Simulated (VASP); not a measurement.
Input of a VASP 6.6.1 run:

Contents of INCAR:

```
SYSTEM = BiB2As
  PREC = Accurate
  ENCUT = 500
  EDIFF = 1E-6
  ISMEAR = 0
  SIGMA = 0.01
  LREAL = .False.
  LASPH = .True.
  NELM = 120
  ALGO = Normal
  ISIF = 2
  LWAVE = .False.
  LCHARG = .False.
  GGA = PE
  NBANDS = 21
  GGA_COMPAT = .False.
```

Contents of KPOINTS:

```
regular mesh
0
Gamma
  4 4 4
  0 0 0
```

POSCAR

```
BiB2As
1.0
    1.8177519261      1.0494795638      5.9627433999
   -1.8177519261      1.0494795638      5.9627433999
    0.0000000000     -2.0989591277      5.9627433999
As Bi B
1 1 2
Direct
    0.0019147744      0.0019147744      0.0019147744
    0.4992215510      0.4992215510      0.4992215510
    0.6326636108      0.6326636108      0.6326636108
    0.1162000640      0.1162000640      0.1162000640
```

Potentials or basis: VASP PAW PBE potentials, release 64 (As, Bi_d, B).

Command:

```sh
$ cat potpaw_PBE.64/As/POTCAR potpaw_PBE.64/Bi_d/POTCAR potpaw_PBE.64/B/POTCAR > POTCAR
$ mpirun -np 1 vasp_std > vasp.out
```

**Question.** Predict the band gap on the k mesh.

**Answer.** 0.38 eV (least direct gap 0.55 eV).

**Question.** Predict the pressure.

**Answer.** 1.7 GPa.

Stress tensor (GPa, compression positive):
```
2.12 0.00 0.00
0.00 2.12 0.00
0.00 0.00 0.75
```

Caveat: the k points lie up to 0.51 Å⁻¹ apart; spin-orbit coupling is left out, which moves the levels of the heavy elements. A k mesh can miss the band edges.

Timing: the PBE single point behind this (4 atoms in its input) needed 91 s on one MPI rank of Intel Xeon 8481C. The host was shared with other jobs, which can slow a run.
